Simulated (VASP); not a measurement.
Runs of VASP 6.6.1 on GaAs. The structure is that of space group F-43m (No. 216), or close to it. The cells are those of the table. 

```tsv
task	cell	k mesh	cutoff (eV)	smearing	gap on the mesh (eV)	pressure (GPa)
single point	a = 3.899 Å, angles 60.0°, 2 atoms	12 × 12 × 12	500	gaussian 0.01 eV	(a)	(c)
single point	a = 3.557 Å, angles 60.0°, 2 atoms	12 × 12 × 12	500	gaussian 0.01 eV	0.48	51.2
single point	a = 3.662 Å, angles 60.0°, 2 atoms	12 × 12 × 12	500	gaussian 0.01 eV	0.74	(b)
relaxation of cell and atoms	relaxed to 25 GPa from a = 3.962 Å, angles 60.0°, 2 atoms	12 × 12 × 12	600	gaussian 0.01 eV	0.83	25.0
relaxation of cell and atoms	relaxed from a = 3.998 Å, angles 60.0°, 2 atoms	12 × 12 × 12	500	gaussian 0.01 eV	0.50	0.0
single point	a = 3.998 Å, angles 60.0°, 2 atoms	6 × 6 × 6	500	gaussian 0.1 eV	0.33	-1.6
```

Alike in all rows: level LDA; no spin polarisation.

**Question.** Estimate the missing entries.

**Answer.** (a) 0.91; (b) 30.9; (c) 4.4.

Caveats: semilocal functionals underestimate gaps, and a narrow one can read as zero (at least some runs); the cell stands under pressure (at least some runs); the cell is relaxed towards a set pressure, so the run minimises the enthalpy, not the energy (at least some runs).

A k mesh can miss the band edges, and the runs leave out spin-orbit coupling on As, Ga.

Wall-clock times with 2 atoms in the input: LDA single point (4 runs), 12 to 51 s each; LDA cell relaxation (2 runs), 78 s to 3.6 min each. They ran on one MPI rank of various Intel Xeon processors. Launch command: `mpirun -np 1 vasp_std > vasp.out`. This isn't a like-for-like benchmark. The hosts were shared with other jobs, which can slow a run.
